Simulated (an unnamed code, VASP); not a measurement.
**Bi in VASP and in the unnamed code**

Contents of INCAR:

```
SYSTEM = Bi
PREC = Accurate
ENCUT = 600
EDIFF = 1E-6
ISMEAR = -1
SIGMA = 0.08
LREAL = .FALSE.
LASPH = .TRUE.
NELM = 60
ALGO = Normal
ISIF = 3
LWAVE = .FALSE.
LCHARG = .FALSE.
GGA = PE
IVDW = 12
IBRION = 2
NSW = 100
EDIFFG = -0.005
```

KPOINTS

```
Automatic mesh
0
G
  13 13 13
  0 0 0
```

The input POSCAR:

```
Bi
1.0
   -1.8071954762      1.8071954762      1.8071954762
    1.8071954762     -1.8071954762      1.8071954762
    1.8071954762      1.8071954762     -1.8071954762
Bi
1
Direct
    0.0000000000      0.0000000000      0.0000000000
```

Input for the unnamed code:

```yaml
crystal:
  lattice:
    - [-1.8071954762, 1.8071954762, 1.8071954762]
    - [1.8071954762, -1.8071954762, 1.8071954762]
    - [1.8071954762, 1.8071954762, -1.8071954762]
  atoms:
    - { symbol: Bi, position: [0.0, 0.0, 0.0] }
kpoints:
  mp_grid: { grid: [13, 13, 13] }
scf:
  occupations: { method: fermi_dirac, width: 0.08 }
hamiltonian:
  xc: pbe
  pseudopotentials: { kind: paw }
  dispersion: d3bj
output:
  forces: true
  stress: true
relax:
  f_tol: 0.005
  max_steps: 80
  cell: {}
```

Alike in both runs: task relaxation of cell and atoms; functional PBE; dispersion D3(BJ); k mesh 13 × 13 × 13; occupations fermi-dirac, width 0.08 eV; no spin polarisation.

|  | VASP | unnamed code |
| --- | --- | --- |
| version | VASP 6.6.1 | unnamed code |
| potentials or method | VASP PAW PBE potentials, release 64 (Bi_d) | PAW with the unnamed code's default frozen-core files, scalar-relativistic |
| plane-wave cutoff (eV) | 600 | 420 |
| valence electrons in the cell | 15 | 15 |

```csv
,VASP,unnamed code,unnamed code less VASP
relaxed volume (Å³/atom),30.20,30.23,+0.029
relaxed cell length with the largest relative difference (Å),3.398,3.399,+0.0011
```

Neither program's run includes spin-orbit coupling. Noted on VASP's run: the volume moved by over 15 %.

Cost of the runs:

|  | VASP | unnamed code |
| --- | --- | --- |
| wall time | not given | 11 s |
| run on | 1 core | 1 thread |
| processor | Intel Xeon 6975P-C (Granite Rapids) | Arm Neoverse V1 |
| launch command | `mpirun -np 1 vasp_std > vasp.out` | `dft run input.yaml --threads 1 --pin off --max-ram 2048MiB --backend cpu --events-out ev --progress --plain --runs-dir out` |

Each run was timed once on a shared host, so it is rough. The unnamed code's time covers its whole relaxation, of 8 steps. The unnamed code was a development build. These times show the scale of the cost.
